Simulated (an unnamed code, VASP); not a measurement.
## As: VASP beside the unnamed code

Contents of POSCAR:

```
As
1.0
    1.7950784285      1.0363890139      5.0542643309
   -1.7950784285      1.0363890139      5.0542643309
    0.0000000000     -2.0727780278      5.0542643309
As
2
Direct
    0.7883402482      0.7883402482      0.7883402482
    0.2116597518      0.2116597518      0.2116597518
```

File INCAR.step1:

```
ALGO = Normal
EDIFF = 1E-4
ENCUT = 520
GGA = PE
ISMEAR = 1
LASPH = True
LCHARG = False
LREAL = False
LWAVE = True
NBANDS = 12
NELM = 80
PREC = Accurate
SIGMA = 0.03
```

The input INCAR.step2:

```
ALGO = Normal
EDIFF = 1E-6
ENCUT = 520
ISIF = 2
ISMEAR = 1
ISTART = 1
LASPH = True
LCHARG = False
LMIXTAU = True
LREAL = False
LWAVE = False
METAGGA = R2SCAN
NBANDS = 12
NELM = 80
PREC = Accurate
SIGMA = 0.03
```

KPOINTS

```
k-points
0
Gamma
  10 10 10
```

Input for the unnamed code:

```yaml
crystal:
  lattice:
    - [1.7950784285, 1.0363890139, 5.0542643309]
    - [-1.7950784285, 1.0363890139, 5.0542643309]
    - [0.0, -2.0727780278, 5.0542643309]
  atoms:
    - { symbol: As, position: [0.7883402482, 0.7883402482, 0.7883402482] }
    - { symbol: As, position: [0.2116597518, 0.2116597518, 0.2116597518] }
hamiltonian:
  xc: r2scan
  pseudopotentials:
    kind: paw
    paw:
      As: "pseudopotentials/As.paw"
basis:
  ecutwfc: 500
  fft_grid_basis: typed
kpoints:
  mp_grid: { grid: [10, 10, 10], shift: [0, 0, 0] }
magnetization:
  spin_polarized: false
scf:
  occupations: { method: methfessel_paxton, width: 0.03 }
  lower_state_search: "off"
output:
  stress: true
```

Alike in both runs: task single point; functional r2SCAN; k mesh 10 × 10 × 10; occupations methfessel-paxton of order 1, width 0.03 eV; no spin polarisation.

```csv
,VASP,unnamed code
version,VASP 6.6.1,unnamed code
potentials or method,"VASP PAW PBE potentials, release 64 (As)","plane waves (500 eV) with PAW, scalar-relativistic"
plane-wave cutoff (eV),520,500
valence electrons in the cell,10,30
```

|  | VASP | unnamed code | unnamed code less VASP |
| --- | --- | --- | --- |
| pressure (GPa) | 0.1 | 0.0 | -0.13 |
| traceless stress, the component that is largest in VASP (GPa) | 0.14 | 0.04 | -0.092 |

VASP's potentials were made for PBE, not for r2SCAN. With one functional, cell and mesh, what is left measures potentials, basis and numerics. VASP's potentials hold 10 valence electrons a cell and the unnamed code's 30, so a difference there can come from the potentials and not from the codes.

Run times:

- unnamed code: 8.8 s of wall time on 2 threads of an Arm Neoverse V1, started by `dft run input.yaml --threads 2 --pin off --max-ram 5120MiB --backend cpu --events-out ev --progress --plain --runs-dir out`.

Each run was timed once on a shared host, so it is rough. A time includes anything else that the run computed. The unnamed code was a development build.
